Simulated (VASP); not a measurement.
Set up this calculation in VASP 6.6.1, as the native input.

- Task: single point
- Functional: PBE
- Potentials or basis: VASP PAW PBE potentials, release 64 (Sr_sv, B, Pd)
- Cutoff: 500 eV
- k mesh: 4 × 4 × 3
- Occupations: gaussian, width 0.2 eV
- Spin: no spin polarisation
- Dipole correction: no
- Further INCAR settings: ALGO = Normal; EDIFF = 1e-06; NBANDS = 28

The structure of SrB3Pd2 lies in POSCAR:

```
SrB3Pd2
1.0
    4.7014710535      0.0000000000      0.0000000000
    0.0000000000      4.7014710535      0.0000000000
    0.0000000000      0.0000000000      6.2333145214
Sr B Pd
1 3 2
Direct
    0.0000000000      0.0000000000      0.5000000000
    0.0000000000      0.5000000000      0.5000000000
    0.5000000000      0.0000000000      0.5000000000
    0.5000000000      0.5000000000      0.0000000000
    0.5000000000      0.5000000000      0.6991815386
    0.5000000000      0.5000000000      0.3008184614
```

The cell was generated, and may not be a known phase.

One way to write it, as run:

INCAR

```
SYSTEM = SrB3Pd2
PREC = Accurate
ENCUT = 500
EDIFF = 1E-6
ISMEAR = 0
SIGMA = 0.2
LREAL = .FALSE.
LASPH = .TRUE.
NELM = 120
ALGO = Normal
ISIF = 2
LWAVE = .FALSE.
LCHARG = .TRUE.
GGA = PE
LELF = .TRUE.
LVHAR = .TRUE.
NBANDS = 28
GGA_COMPAT = .FALSE.
```

KPOINTS

```
regular mesh
0
G
  4 4 3
  0 0 0
```

Potentials or basis: VASP PAW PBE potentials, release 64 (Sr_sv, B, Pd).

Command:

```console
$ cat potpaw_PBE.64/Sr_sv/POTCAR potpaw_PBE.64/B/POTCAR potpaw_PBE.64/Pd/POTCAR > POTCAR
$ mpirun -np 1 vasp_std > vasp.out
```

It gave:

The pressure is 0.0 GPa, the largest force is 0.105 eV/Å and the band gap on the k mesh is zero (an odd number of electrons rules out a gap without spin polarisation).

Caveat: an odd number of electrons without spin polarisation forces a metal; a magnetic or distorted state may lie lower.

Run time: 52 s on 1 thread of Intel(R) Xeon(R) Processor (Emerald Rapids), on a shared host, peak memory 0.26 GiB.
